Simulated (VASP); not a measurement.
Slab: TeWO, a slab with vacuum.

```
W O Te
1.0
     3.17296    0.00000    0.00000
    -1.58648    2.74786    0.00000
     0.00000    0.00000   30.64549
W O Te
1 1 1
Direct
  0.33333 0.66667 0.30339
  0.66667 0.33333 0.33811
  0.66667 0.33333 0.23954
```

Base run:

```yaml
Program: VASP 6.6.1
Functional: r2SCAN
Potentials_or_basis: VASP PAW PBE potentials, release 64 (W_sv, O, Te)
Cutoff: 520 eV
k_mesh: 12 × 12 × 1
Occupations: gaussian, width 0.01 eV
Spin: no spin polarisation
```

Its results: band gap on the k mesh 0.86 eV, indirect (least direct gap 1.86 eV); largest force 0.129 eV/Å.

Task: The run is repeated on the same cell with these changes: functional from r2SCAN to PBE; occupations from gaussian, width 0.01 eV to fermi-dirac, width 0.02 eV. What comes out?

Result: Band gap on the k mesh 0.73 eV, indirect (least direct gap 1.69 eV); largest force 0.405 eV/Å.

Caveats: spin-orbit coupling is left out, which moves the levels of the heavy elements; the PAW data sets were made with another functional, which shifts forces and pressure a little (some runs).

A k mesh can miss the band edges.

Wall times with 3 atoms in the input: PBE single point, 2.1 min; r2SCAN single point, 8.3 min. They ran on one MPI rank of AMD EPYC 9R45 (Zen 5). Launch command: `mpirun -np 1 vasp_std > vasp.out`. This isn't a like-for-like benchmark. The hosts were shared, so the times are rough.
